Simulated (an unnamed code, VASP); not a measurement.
# Se: VASP beside the unnamed code

INCAR

```
SYSTEM = Se
PREC = Accurate
ENCUT = 600
EDIFF = 1E-6
ISMEAR = 0
SIGMA = 0.1
LREAL = .FALSE.
LASPH = .TRUE.
NELM = 80
ALGO = Normal
ISIF = 3
LWAVE = .FALSE.
LCHARG = .FALSE.
GGA = PS
IBRION = 2
NSW = 90
EDIFFG = -0.04
```

Contents of KPOINTS:

```
regular mesh
0
G
  6 6 6
  0 0 0
```

POSCAR

```
Se
1.0
   -2.9168893579      2.9168893579      1.5912169889
    2.9168893579     -2.9168893579      1.5912169889
    2.9168893579      2.9168893579     -1.5912169889
Se
2
Direct
    0.0000000000      0.0000000000      0.0000000000
    0.7500000000      0.2500000000      0.5000000000
```

Input for the unnamed code:

```yaml
crystal:
  lattice:
    - [-2.9168893579, 2.9168893579, 1.5912169889]
    - [2.9168893579, -2.9168893579, 1.5912169889]
    - [2.9168893579, 2.9168893579, -1.5912169889]
  atoms:
    - { symbol: Se, position: [0.0, 0.0, 0.0] }
    - { symbol: Se, position: [0.75, 0.25, 0.5] }
basis:
  ecutwfc: 420
kpoints:
  mp_grid: { grid: [6, 6, 6] }
hamiltonian:
  xc: pbesol
scf:
  occupations: { method: gaussian, width: 0.1 }
  lower_state_search: "off"
output:
  forces: true
  stress: true
  eigenvalues: true
relax:
  adjacent_minimum: "off"
  f_tol: 0.04
  max_steps: 70
  cell: { stress_tol: 0.4 }
```

Alike in both runs: task relaxation of cell and atoms; functional PBEsol; k mesh 6 × 6 × 6; occupations gaussian, width 0.1 eV; no spin polarisation.

|  | VASP | unnamed code |
| --- | --- | --- |
| version | VASP 6.6.1 | unnamed code |
| potentials or method | VASP PAW PBE potentials, release 64 (Se), cutoff 600 eV | scalar-relativistic, plane waves, PAW |
| valence electrons in the cell | 12 | 32 |

```csv
,VASP,unnamed code,unnamed code less VASP
"gap on the k mesh at the Fermi level, each at its own relaxed structure (eV)",none,none,-
relaxed volume (Å³/atom),21.54,21.58,+0.043
relaxed cell length with the largest relative difference (Å),4.069,4.072,+0.0028
```

VASP's potentials were made for PBE, not for PBEsol. A gap of «none» marks a metal or a gap that the smearing closes. VASP's potentials hold 12 valence electrons a cell and the unnamed code's 32, so a difference there can come from the potentials and not from the codes.

The k mesh is coarse, so the values compare programs but aren't converged. Noted on VASP's run: the volume moved by over 15 %.
